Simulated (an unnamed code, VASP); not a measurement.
## MgHgSe2: VASP beside the unnamed code

POSCAR

```
MgHgSe2
1.0
    4.5416329373      0.0000000000      0.0000000000
    0.0000000000      4.5416329373      0.0000000000
    0.0000000000      0.0000000000      6.3014794589
Mg Se Hg
1 2 1
Direct
    0.0000000000      0.0000000000      0.0000000000
    0.0000000000      0.5000000000      0.2377137055
    0.5000000000      0.0000000000      0.7622862945
    0.5000000000      0.5000000000      0.5000000000
```

Contents of INCAR.step1:

```
SYSTEM = MgHgSe2
PREC = Accurate ; ENCUT = 520
EDIFF = 1E-5 ; ISMEAR = 0
SIGMA = 0.01 ; LREAL = .False.
LASPH = .True. ; NELM = 80
ALGO = Normal ; ISIF = 2
LWAVE = .True. ; GGA = PE
NBANDS = 21 ; KPAR = 2
```

Contents of INCAR.step2:

```
SYSTEM = MgHgSe2
PREC = Accurate ; ENCUT = 520
EDIFF = 1E-7 ; ISMEAR = 0
SIGMA = 0.01 ; LREAL = .False.
LASPH = .True. ; NELM = 80
ALGO = Normal ; ISIF = 2
LWAVE = .False. ; LCHARG = .True.
GGA = PE ; LHFCALC = .True.
HFSCREEN = 0.2079 ; PRECFOCK = Normal
LVHAR = .True. ; ISTART = 1
NBANDS = 21 ; KPAR = 2
```

File KPOINTS:

```
Automatic mesh
0
Gamma
  4 4 4
  0 0 0
```

Input for the unnamed code:

```yaml
crystal:
  lattice:
    - [4.5416329373, 0.0, 0.0]
    - [0.0, 4.5416329373, 0.0]
    - [0.0, 0.0, 6.3014794589]
  atoms:
    - { symbol: Mg, position: [0.0, 0.0, 0.0] }
    - { symbol: Se, position: [0.0, 0.5, 0.2377137055] }
    - { symbol: Hg, position: [0.5, 0.5, 0.5] }
    - { symbol: Se, position: [0.5, 0.0, 0.7622862945] }
kpoints:
  mp_grid: { grid: [4, 4, 4] }
  band_path:
    path:
      - [0.0, 0.0, 0.0]
      - [0.0, 0.5, 0.0]
      - [0.5, 0.5, 0.0]
      - [0.0, 0.0, 0.5]
      - [0.0, 0.5, 0.5]
      - [0.5, 0.5, 0.5]
    npoints: 1
hamiltonian:
  xc: hse06
scf:
  occupations: { method: fixed }
  n_extra_bands: 5
output:
  forces: true
  stress: true
  eigenvalues: true
```

Change from the starting cell: hydrostatic strain +5.3%.

Alike in both runs: task single point; functional HSE06; k mesh 4 × 4 × 4; no spin polarisation.

|  | VASP | unnamed code |
| --- | --- | --- |
| version | VASP 6.6.1 | unnamed code |
| potentials or method | VASP PAW PBE potentials, release 64 (Mg, Se, Hg) | plane waves, PAW |
| plane-wave cutoff (eV) | 520 | 420 |
| occupations | gaussian, width 0.01 eV | fixed |
| valence electrons in the cell | 26 | 62 |

|  | VASP | unnamed code | unnamed code less VASP |
| --- | --- | --- | --- |
| gap on the k mesh at the Fermi level (eV) | 1.06 | 1.06 | +0.006 |
| pressure (GPa) | -5.5 | -5.4 | +0.05 |
| rms of the force components (eV/Å) | 0.013 | 0.025 | +0.0118 |

VASP's potentials hold 26 valence electrons a cell and the unnamed code's 62, so a difference there can come from the potentials and not from the codes. The unnamed code's warnings: stress exchange threshold loose, stress scf threshold loose.

Spin-orbit coupling is off throughout.
